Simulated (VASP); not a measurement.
# SnBi2O5 (P4/mmm) in VASP: notebook

Runs on SnBi2O5. Level: PBE. Tasks: single point.

Program: VASP 6.6.1. These are calculated values, not measurements. Logs are shortened: lines on timing, memory, paths and dates and some standing lists are left out, and cuts for length are marked.

## (1) The cell of the first run

Symmetry: P4/mmm, No. 123, tetragonal system. Conventional cell: a = 4.604 Å, b = 4.604 Å, c = 6.182 Å, α = 90.00°, β = 90.00°, γ = 90.00°. Sn (site symmetry 4/mmm) has 6 O at 2.30 to 3.09 Å within 3.1 Å. Within 3.1 Å of Bi (site symmetry 4/mmm) lie 4 O at 2.30 Å and 2 Bi at 3.09 Å. Bi (site symmetry 4/mmm) has 4 O at 2.30 Å and 2 Bi at 3.09 Å within 3.1 Å. Within 3.1 Å of O (site symmetry mmm) lie 2 Sn at 2.30 Å and 2 Bi at 2.30 Å and 2 O at 3.09 Å. Within 3.1 Å of O (site symmetry mmm) lie 2 Bi at 2.30 Å and 4 O at 2.30 to 3.09 Å. Within 3.1 Å of O (site symmetry 4/mmm) lie 4 O at 2.30 Å and 2 Sn at 3.09 Å.

The cell was generated, and may not be a known phase.

## (2) Single point, PBE

The input, INCAR:

```
PREC     = Accurate       # precision mode
ENCUT    = 600            # plane-wave cutoff, eV
EDIFF    = 1E-6           # SCF threshold, eV
ISMEAR   = 0              # smearing method
SIGMA    = 0.15           # smearing width, eV
LREAL    = False          # projectors in reciprocal space
LASPH    = True           # aspherical terms in the spheres
NELM     = 120            # most SCF steps
ALGO     = Normal         # electronic algorithm
ISIF     = 2              # what is computed and relaxed
LWAVE    = False          # write WAVECAR
LCHARG   = False          # write CHGCAR
GGA      = PE             # functional
NBANDS   = 47             # bands
GGA_COMPAT= False
```

The input, KPOINTS:

```
Automatic mesh
0
Gamma
  2 2 3
```

The input, POSCAR:

```
SnBi2O5
1.0
    4.6035858830      0.0000000000      0.0000000000
    0.0000000000      4.6035858830      0.0000000000
    0.0000000000      0.0000000000      6.1820244923
Sn Bi O
1 2 5
Direct
    0.5000000000      0.5000000000      0.0000000000
    0.0000000000      0.0000000000      0.0000000000
    0.0000000000      0.0000000000      0.5000000000
    0.5000000000      0.0000000000      0.0000000000
    0.0000000000      0.5000000000      0.0000000000
    0.5000000000      0.0000000000      0.5000000000
    0.0000000000      0.5000000000      0.5000000000
    0.5000000000      0.5000000000      0.5000000000
```

Potentials or basis: VASP PAW PBE potentials, release 64 (Sn_d, Bi_d, O).

On the command line:

```
cat potpaw_PBE.64/Sn_d/POTCAR potpaw_PBE.64/Bi_d/POTCAR potpaw_PBE.64/O/POTCAR > POTCAR
mpirun -np 1 vasp_std > vasp.out
```

OUTCAR:

```text
PREC = Accurate
   ENCUT = 600
   EDIFF = 1E-6
   ISMEAR = 0
   LREAL = False
   LASPH = True
   NELM = 120
   ISIF = 2
   GGA = PE

 ion  position               nearest neighbor table
   1  0.500  0.500  0.000-   4 2.30   5 2.30   4 2.30   5 2.30   2 3.26   2 3.26   2 3.26   2 3.26

   2  0.000  0.000  0.000-   4 2.30   5 2.30   5 2.30   4 2.30   3 3.09   3 3.09   1 3.26   1 3.26
                             1 3.26   1 3.26
   3  0.000  0.000  0.500-   6 2.30   7 2.30   7 2.30   6 2.30   2 3.09   2 3.09
   4  0.500  0.000  0.000-   1 2.30   2 2.30   1 2.30   2 2.30
   5  0.000  0.500  0.000-   1 2.30   2 2.30   2 2.30   1 2.30
   6  0.500  0.000  0.500-   3 2.30   3 2.30
   7  0.000  0.500  0.500-   3 2.30   3 2.30
   8  0.500  0.500  0.500-

  LATTYP: Found a simple tetragonal cell.
 ALAT       =     4.6035858830
 C/A-ratio  =     1.3428715461

  Lattice vectors:

 A1 = (   4.6035858830,   0.0000000000,   0.0000000000)
 A2 = (   0.0000000000,   4.6035858830,   0.0000000000)
 A3 = (   0.0000000000,   0.0000000000,   6.1820244923)

Analysis of symmetry for initial positions (statically):
=====================================================================
 Subroutine PRICEL returns:
 Original cell was already a primitive cell.

 Routine SETGRP: Setting up the symmetry group for a
 simple tetragonal supercell.

 Subroutine GETGRP returns: Found 16 space group operations
 (whereof 16 operations were pure point group operations)
 out of a pool of 16 trial point group operations.

The static configuration has the point symmetry D_4h.

Analysis of symmetry for dynamics (positions and initial velocities):
=====================================================================
 Subroutine PRICEL returns:
 Original cell was already a primitive cell.

 Routine SETGRP: Setting up the symmetry group for a
 simple tetragonal supercell.

 Subroutine GETGRP returns: Found 16 space group operations
 (whereof 16 operations were pure point group operations)
 out of a pool of 16 trial point group operations.

The dynamic configuration has the point symmetry D_4h.

 Subroutine INISYM returns: Found 16 space group operations
 (whereof 16 operations are pure point group operations),
 and found     1 'primitive' translations

----------------------------------------------------------------------------------------

                                     Primitive cell

  volume of cell :     131.0157

  direct lattice vectors                    reciprocal lattice vectors
     4.603585883  0.000000000  0.000000000     0.217221971  0.000000000  0.000000000
     0.000000000  4.603585883  0.000000000     0.000000000  0.217221971  0.000000000
     0.000000000  0.000000000  6.182024492     0.000000000  0.000000000  0.161759307

  length of vectors
     4.603585883  4.603585883  6.182024492     0.217221971  0.217221971  0.161759307

  position of ions in fractional coordinates (direct lattice)
     0.500000000  0.500000000  0.000000000
     0.000000000  0.000000000  0.000000000
     0.000000000  0.000000000  0.500000000
     0.500000000  0.000000000  0.000000000
     0.000000000  0.500000000  0.000000000
     0.500000000  0.000000000  0.500000000
     0.000000000  0.500000000  0.500000000
     0.500000000  0.500000000  0.500000000

  ion indices of the primitive-cell ions
   primitive index   ion index
                 1           1
                 2           2
                 3           3
                 4           4
                 5           5
                 6           6
                 7           7
                 8           8

----------------------------------------------------------------------------------------

 KPOINTS: Automatic mesh

Automatic generation of k-mesh.
 Grid dimensions read from file:
 generate k-points for:    2    2    3

 Generating k-lattice:

  Cartesian coordinates                     Fractional coordinates (reciprocal lattice)
     0.108610986  0.000000000  0.000000000     0.500000000  0.000000000  0.000000000
     0.000000000  0.108610986  0.000000000     0.000000000  0.500000000  0.000000000
     0.000000000  0.000000000  0.053919769     0.000000000  0.000000000  0.333333333

  Length of vectors
     0.108610986  0.108610986  0.053919769

  Shift w.r.t. Gamma in fractional coordinates (k-lattice)
     0.000000000  0.000000000  0.000000000

 Subroutine IBZKPT returns following result:
 ===========================================

 Found      6 irreducible k-points:

 Following reciprocal coordinates:
            Coordinates               Weight
  0.000000  0.000000  0.000000      1.000000
  0.500000  0.000000  0.000000      2.000000
  0.500000  0.500000  0.000000      1.000000
  0.000000  0.000000  0.333333      2.000000
  0.500000  0.000000  0.333333      4.000000
  0.500000  0.500000  0.333333      2.000000
   k-points           NKPTS =      6   k-points in BZ     NKDIM =      6   number of bands    NBANDS=     47
   number of dos      NEDOS =    301   number of ions     NIONS =      8
   total plane-waves  NPLWV =  80000
   dimension x,y,z NGX =    40 NGY =   40 NGZ =   50
   dimension x,y,z NGXF=    80 NGYF=   80 NGZF=  100
   ions per type =               1   2   5
   NGX,Y,Z   is equivalent  to a cutoff of  14.44, 14.44, 13.45 a.u.
   NGXF,Y,Z  is equivalent  to a cutoff of  28.89, 28.89, 26.89 a.u.
 SYSTEM =  unknown system
   PREC   = accura    normal or accurate (medium, high low for compatibility)
   ISTART =      0    job   : 0-new  1-cont  2-samecut
   ICHARG =      2    charge: 1-file 2-atom 10-const
   ISPIN  =      1    spin polarized calculation?
   LNONCOLLINEAR =      F non collinear calculations
   LSORBIT =      F    spin-orbit coupling
   LASPH  =      T    aspherical Exc in radial PAW
   ENCUT  =  600.0 eV  44.10 Ry    6.64 a.u.   9.19  9.19 12.35*2*pi/ulx,y,z
   NELM   =    120;   NELMIN=  2; NELMDL= -5     # of ELM steps
   EDIFF  = 0.1E-05   stopping-criterion for ELM
   LREAL  =      F    real-space projection
   EDIFFG = 0.1E-04   stopping-criterion for IOM
   NSW    =      0    number of steps for IOM
   IBRION =     -1    ionic relax: 0-MD 1-quasi-New 2-CG
   NFREE  =      0    steps in history (QN), initial steepest desc. (CG)
   ISIF   =      2    stress and relaxation
   ISYM   =      2    0-nonsym 1-usesym 2-fastsym
   POTIM  = 0.5000    time-step for ionic-motion
   TEBEG  =    0.0;   TEEND  =   0.0 temperature during run
   PSTRESS=    0.0 pullay stress
   NELECT =      74.0000    total number of electrons
   NUPDOWN=      -1.0000    fix difference up-down
   EMIN   =  10.00;   EMAX   =-10.00  energy-range for DOS
   EFERMI =   0.00;   METHOD = LEGACY
   ISMEAR =     0;   SIGMA  =   0.15  broadening in eV -4-tet -1-fermi 0-gaus
   EFERMI_NEDOS =   21; number of points for ismear=-14 and -15
   IALGO  =     38    algorithm
   IMIX   =      4    mixing-type and parameters
     AMIX     =   0.40;   BMIX     =  1.00
     AMIX_MAG =   1.60;   BMIX_MAG =  1.00
  volume/ion in A,a.u.               =      16.38       110.52
  Fermi-wavevector in a.u.,A,eV,Ry     =   1.353249  2.557270 24.916110  1.831282
  Thomas-Fermi vector in A             =   2.480520
   LORBIT       =      0    0 simple, 1 ext, 2 COOP (PROOUT), +10 PAW based schemes
   GGA     = PE    functional components
   LHFCALC =     F    Hartree Fock is set to
   AEXX    =    0.0000 exact exchange contribution
   IVDW    =     0    specifies the selected vdW correction
   LEPSILON=     F    determine dielectric tensor
   LRPA    =     F    only Hartree local field effects (RPA)
 non-spin polarized calculation
 Gauss-broadening in eV      SIGMA  =   0.15
  energy-cutoff  :      600.00
  volume of cell :      131.02
 maximum number of plane-waves:      4398
 NGX is ok and might be reduce to    40

 number of electron      73.9999972 magnetization

 Free energy of the ion-electron system (eV)
  ---------------------------------------------------
  ext. energy  EPLUGINS =         0.00000000
  ---------------------------------------------------
  free energy    TOTEN  =       -37.56532422 eV

  energy without entropy =      -37.53179793  energy(sigma->0) =      -37.54856108

 E-fermi :   5.7659     XC(G=0): -10.3314

 val. band max:        5.6505311194   @ k =   0.5000   0.0000   0.3333
 cond. band min:       5.8960387869   @ k =   0.5000   0.5000   0.0000
 fundamental gap:      0.2455076675
 Fermi energy:         5.7658870562

 k-point     1 :       0.0000    0.0000    0.0000
  band No.  band energies     occupation
      1     -18.2673      2.00000
      2     -18.1069      2.00000
      3     -18.0727      2.00000
      4     -17.9304      2.00000
      5     -17.9304      2.00000
      6     -17.4818      2.00000
[... 39 lines left out ...]
     46      13.0918      0.00000
     47      13.0918      0.00000

 k-point     2 :       0.5000    0.0000    0.0000
  band No.  band energies     occupation
      1     -18.1795      2.00000
      2     -18.0645      2.00000
      3     -18.0387      2.00000
      4     -17.9346      2.00000
      5     -17.9297      2.00000
      6     -17.4421      2.00000
[... 39 lines left out ...]
     46      12.1812      0.00000
     47      12.7312      0.00000

 k-point     3 :       0.5000    0.5000    0.0000
  band No.  band energies     occupation
      1     -18.0787      2.00000
      2     -18.0633      2.00000
      3     -18.0360      2.00000
      4     -17.9353      2.00000
      5     -17.9353      2.00000
      6     -17.3669      2.00000
[... 39 lines left out ...]
     46      11.5566      0.00000
     47      11.5760      0.00000

 k-point     4 :       0.0000    0.0000    0.3333
  band No.  band energies     occupation
      1     -18.2671      2.00000
      2     -18.0727      2.00000
      3     -18.0559      2.00000
      4     -17.9235      2.00000
      5     -17.9235      2.00000
      6     -17.4820      2.00000
[... 39 lines left out ...]
     46      13.5258      0.00000
     47      14.0323      0.00000

 k-point     5 :       0.5000    0.0000    0.3333
  band No.  band energies     occupation
      1     -18.1743      2.00000
      2     -18.0644      2.00000
      3     -17.9858      2.00000
      4     -17.9276      2.00000
      5     -17.9228      2.00000
      6     -17.4713      2.00000
[... 39 lines left out ...]
     46      11.4514      0.00000
     47      11.4995      0.00000

 k-point     6 :       0.5000    0.5000    0.3333
  band No.  band energies     occupation
      1     -18.0786      2.00000
      2     -18.0633      2.00000
      3     -17.9756      2.00000
      4     -17.9283      2.00000
      5     -17.9283      2.00000
      6     -17.4211      2.00000
[... 39 lines left out ...]
     46      11.4538      0.00000
     47      11.4538      0.00000

------------------------ aborting loop because EDIFF is reached ----------------------------------------

  FORCE on cell =-STRESS in cart. coord.  units (eV):
  Direction    XX          YY          ZZ          XY          YZ          ZX
  --------------------------------------------------------------------------------------
  -------------------------------------------------------------------------------------
  Total        0.0248176      0.0248176      0.1617675      0.0000000      0.0000000      0.0000000
  in kB        0.3034922      0.3034922      1.9782386      0.0000000      0.0000000      0.0000000
  external PRESSURE =       0.8617410 kB  Pullay stress =       0.0000000 kB

 VOLUME and BASIS-vectors are now :
 -----------------------------------------------------------------------------
  energy-cutoff  :      600.00
  volume of cell :      131.02
      direct lattice vectors                 reciprocal lattice vectors
     4.603585883  0.000000000  0.000000000     0.217221971  0.000000000  0.000000000
     0.000000000  4.603585883  0.000000000     0.000000000  0.217221971  0.000000000
     0.000000000  0.000000000  6.182024492     0.000000000  0.000000000  0.161759307

 POSITION                                       TOTAL-FORCE (eV/Angst)
 -----------------------------------------------------------------------------------
      2.30179      2.30179      0.00000         0.000000      0.000000      0.000000
      0.00000      0.00000      0.00000         0.000000      0.000000      0.000000
      0.00000      0.00000      3.09101         0.000000      0.000000      0.000000
      2.30179      0.00000      0.00000         0.000000      0.000000      0.000000
      0.00000      2.30179      0.00000         0.000000      0.000000      0.000000
      2.30179      0.00000      3.09101         0.000000      0.000000      0.000000
      0.00000      2.30179      3.09101         0.000000      0.000000      0.000000
      2.30179      2.30179      3.09101         0.000000      0.000000      0.000000
 -----------------------------------------------------------------------------------
    total drift:                                0.000000      0.000000     -0.000000

  FREE ENERGIE OF THE ION-ELECTRON SYSTEM (eV)
  ---------------------------------------------------
  free  energy   TOTEN  =       -37.5653242239 eV

  energy  without entropy=      -37.5317979307  energy(sigma->0) =      -37.54856108
```

It took 62 s on 1 thread of Intel Xeon 8481C, shared host; peak memory 0.28 GiB.

What came out:

```yaml
Free_energy: -37.5653 eV
Pressure: 0.1 GPa
Band_gap_on_the_k_mesh: zero (bands 37 and 38 overlap by 0.92 eV)
```

Levels at points of the mesh, in eV from the Fermi level:
```csv
k point,band 35,band 36,band 37,band 38,band 39,band 40
"(0.00, 0.00, 0.00)",-1.67,-1.21,-0.27,1.39,1.39,3.90
"(0.50, 0.00, 0.00)",-1.12,-0.91,-0.55,-0.45,1.43,1.80
"(0.50, 0.50, 0.00)",-1.20,-1.15,-0.88,0.13,0.13,0.58
```

Caveat: the k points lie up to 0.68 Å⁻¹ apart, too coarse for converged energies and pressures of a metal; spin-orbit coupling is left out, which moves the levels of the heavy elements.

## (3) Single point, PBE

This run uses another cell than the first one, of 14.52 Å³/atom.

The input, INCAR:

```
SYSTEM = SnBi2O5
PREC     = Accurate       ! precision mode
ENCUT    = 600            ! plane-wave cutoff, eV
EDIFF    = 1E-6           ! SCF threshold, eV
ISMEAR   = 0              ! smearing method
SIGMA    = 0.15           ! smearing width, eV
LREAL    = .False.        ! projectors in reciprocal space
LASPH    = .True.         ! aspherical terms in the spheres
NELM     = 120            ! most SCF steps
ALGO     = Normal         ! electronic algorithm
ISIF     = 2              ! what is computed and relaxed
LWAVE    = .False.        ! write WAVECAR
LCHARG   = .False.        ! write CHGCAR
GGA      = PE             ! functional
NBANDS   = 47             ! bands
GGA_COMPAT= .False.
```

The input, KPOINTS:

```
regular mesh
0
Gamma
  3 3 2
  0 0 0
```

The input, POSCAR:

```
SnBi2O5
1.0
    4.0866351416      0.0000000000      0.0000000000
    0.0000000000      4.0866351416      0.0000000000
    0.0000000000      0.0000000000      6.9574035488
Sn Bi O
1 2 5
Direct
    0.0000000000      0.0000000000      0.5000000000
    0.0000000000      0.0000000000      0.0000000000
    0.5000000000      0.5000000000      0.5000000000
    0.0000000000      0.5000000000      0.3135326586
    0.5000000000      0.0000000000      0.6864673414
    0.5000000000      0.0000000000      0.3135326586
    0.0000000000      0.5000000000      0.6864673414
    0.5000000000      0.5000000000      0.0000000000
```

Potentials or basis: VASP PAW PBE potentials, release 64 (Sn_d, Bi_d, O).

On the command line:

```
cat potpaw_PBE.64/Sn_d/POTCAR potpaw_PBE.64/Bi_d/POTCAR potpaw_PBE.64/O/POTCAR > POTCAR
mpirun -np 1 vasp_std > vasp.out
```

Wall time 64 s (1 thread of Intel Xeon 8481C, shared host); peak memory 0.27 GiB.

The run converged. Its results:

| Item | Value |
| --- | --- |
| Free energy | -38.7020 eV |
| Pressure | 0.2 GPa |
| Largest force | 0.007 eV/Å |
| Band gap on the k mesh | zero (bands 37 and 38 overlap by 0.37 eV) |

Forces on the atoms (eV/Å):
```
Sn   0.000  0.000  0.000
Bi   0.000  0.000  0.000
Bi   0.000  0.000  0.000
O    0.000  0.000 -0.007
O    0.000  0.000  0.007
O    0.000  0.000 -0.007
O    0.000  0.000  0.007
O    0.000  0.000  0.000
```

Stress tensor (GPa, compression positive):
```
 0.47  0.00  0.00
 0.00  0.47  0.00
 0.00  0.00 -0.24
```

Levels at points of the mesh, in eV from the Fermi level:
```csv
k point,band 33,band 34,band 35,band 36,band 37,band 38,band 39,band 40,band 41,band 42
"(0.00, 0.00, 0.00)",-1.66,-1.52,-1.52,-1.42,-0.84,-0.44,0.23,2.81,2.81,3.60
"(0.00, 0.00, 0.50)",-1.62,-1.62,-1.52,-1.31,-1.31,0.03,2.64,2.77,3.26,3.26
```

Caveat: the k points lie up to 0.51 Å⁻¹ apart; spin-orbit coupling is left out, which moves the levels of the heavy elements.

The gap in the log of VASP goes by the Fermi energy; the results here count the filled bands.